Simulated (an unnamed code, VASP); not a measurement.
## One calculation of InP, two programs

File POSCAR:

```
InP
1.0
   -0.0922424359      2.9501588280      2.9501588280
    2.9501588280     -0.0922424359      2.9501588280
    2.9501588280      2.9501588280     -0.0922424359
In P
1 1
Direct
   -0.0024041056     -0.0024041056     -0.0024041056
    0.2524041056      0.2524041056      0.2524041056
```

INCAR.step1

```
SYSTEM = InP
ALGO = Normal ; EDIFF = 1E-4
ENCUT = 520 ; GGA = PE
GGA_COMPAT = .FALSE. ; ISMEAR = -1
LASPH = .TRUE. ; LCHARG = .FALSE.
LREAL = .FALSE. ; LSORBIT = .TRUE.
LWAVE = .TRUE. ; MAGMOM = 0 0 0 0 0 0
NBANDS = 30 ; NELM = 150
PREC = Accurate ; SIGMA = 0.02
```

INCAR.step2

```
SYSTEM = InP
ALGO = Normal ; EDIFF = 1E-6
ENCUT = 520 ; GGA_COMPAT = .FALSE.
ISIF = 2 ; ISMEAR = -1
ISTART = 1 ; LASPH = .TRUE.
LCHARG = .TRUE. ; LMIXTAU = .TRUE.
LORBIT = 11 ; LORBMOM = .TRUE.
LREAL = .FALSE. ; LSORBIT = .TRUE.
LVHAR = .TRUE. ; LWAVE = .FALSE.
MAGMOM = 0 0 0 0 0 0 ; METAGGA = R2SCAN
NBANDS = 30 ; NELM = 150
PREC = Accurate ; SIGMA = 0.02
```

Contents of KPOINTS:

```
k-points
0
G
  8 8 8
  0 0 0
```

Input for the unnamed code:

```yaml
crystal:
  lattice:
    - [-0.0922424359, 2.950158828, 2.950158828]
    - [2.950158828, -0.0922424359, 2.950158828]
    - [2.950158828, 2.950158828, -0.0922424359]
  atoms:
    - { symbol: In, position: [-0.0024041056, -0.0024041056, -0.0024041056] }
    - { symbol: P, position: [0.2524041056, 0.2524041056, 0.2524041056] }
kpoints:
  mp_grid: { grid: [8, 8, 8] }
  band_path:
    path:
      - [0.0, 0.0, 0.0]
      - [-0.5, -0.5, 0.0]
      - [-0.375, -0.375, 0.25]
      - [-0.375, 0.0, 0.375]
      - [0.0, 0.0, 0.5]
      - [-0.5, -0.25, 0.25]
      - [-0.018229, 0.005208, 0.010417]
    npoints: 1
hamiltonian:
  xc: r2scan
scf:
  occupations: { method: fermi_dirac, width: 0.02 }
  n_extra_bands: 8
magnetization:
  noncollinear: true
  spin_orbit: true
output:
  forces: true
  stress: true
  eigenvalues: true
  write_density: true
  write_potential: true
  elf: true
  volumetric_format: npy
```

Change from the starting cell: epitaxial_111 strain +3.0%.

Alike in both runs: task single point; functional r2SCAN; k mesh 8 × 8 × 8; occupations fermi-dirac, width 0.02 eV; non-collinear spin, spin-orbit coupling.

|  | VASP | unnamed code |
| --- | --- | --- |
| version | VASP 6.6.1 | unnamed code |
| potentials or method | VASP PAW PBE potentials, release 64 (In_d, P) | plane waves, PAW |
| plane-wave cutoff (eV) | 520 | 500 |
| valence electrons in the cell | 18 | 18 |

```csv
,VASP,unnamed code,unnamed code less VASP
pressure (GPa),-2.8,-2.7,+0.11
"traceless stress, the component that is largest in VASP (GPa)",1.33,1.32,-0.007
```

VASP's potentials were made for PBE, not for r2SCAN. The functional is the same, so the differences come from potentials, cutoffs and numerics.

How long it took:

|  | unnamed code | VASP |
| --- | --- | --- |
| wall time | 16 s | not given |
| run on | 2 threads | 1 core |
| processor | AMD EPYC 7R13 (Zen 3) | Intel Xeon 6975P-C (Granite Rapids) |
| GPUs | 1 NVIDIA H100 GPU | none |
| launch command | not recorded | `mpirun -np 1 vasp_ncl > vasp.out` |

Each run was timed once on a host shared with other jobs, which can slow it. A run may also have computed things that aren't shown. The unnamed code was a development build. These times show the scale of the cost.
